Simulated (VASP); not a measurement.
Here is a VASP 6.6.1 calculation.

Contents of INCAR:

```
SYSTEM = Se
PREC = Accurate ; ENCUT = 520
EDIFF = 1E-8 ; ISMEAR = -1
SIGMA = 0.03 ; LREAL = .False.
LASPH = .True. ; NELM = 80
ALGO = Normal ; ISIF = 2
LWAVE = .False. ; LCHARG = .False.
GGA = CA ; LEFG = .True.
NBANDS = 16
```

The input KPOINTS:

```
regular mesh
0
Gamma
  8 8 6
  0 0 0
```

Contents of POSCAR:

```
Se
1.0
    4.2963088179      0.0000000000      0.0000000000
   -2.1481544089      3.7207125788      0.0000000000
    0.0000000000      0.0000000000      4.8825573405
Se
3
Direct
    0.2170000000      0.0000000000      0.1666666667
    0.0000000000      0.2170000000      0.8333333333
    0.7830000000      0.7830000000      0.5000000000
```

Potentials or basis: VASP PAW LDA potentials, release 64 (Se).

The run is started by

```console
$ cat potpaw_LDA.64/Se/POTCAR > POTCAR
$ mpirun -np 1 vasp_std > vasp.out
```

**Question.** Predict the band gap on the k mesh.

**Answer.** 1.05 eV (least direct gap 1.12 eV).

**Question.** Predict the largest force.

**Answer.** 1.504 eV/Å.

**Question.** Estimate the pressure.

**Answer.** 4.5 GPa.

Electric field gradients, principal values (V/Å²):
```tsv
atom	least	middle	greatest (by size)
1 Se	141.265	332.369	-473.634
2 Se	141.265	332.369	-473.634
3 Se	141.265	332.369	-473.634
```

Caveat: the cell stands under pressure; without QUAD_EFG the Cq values of the log hold for a quadrupole moment of 1 mb, not for the nuclei; forces of over 1 eV/Å act on the atoms, so gaps and moduli don't describe the material at rest. A k mesh can miss the band edges.

Timing: the VASP run behind this (3 atoms in its input) needed 26 s (wall time) on one MPI rank of Intel Xeon 8481C. The host was shared with other jobs.
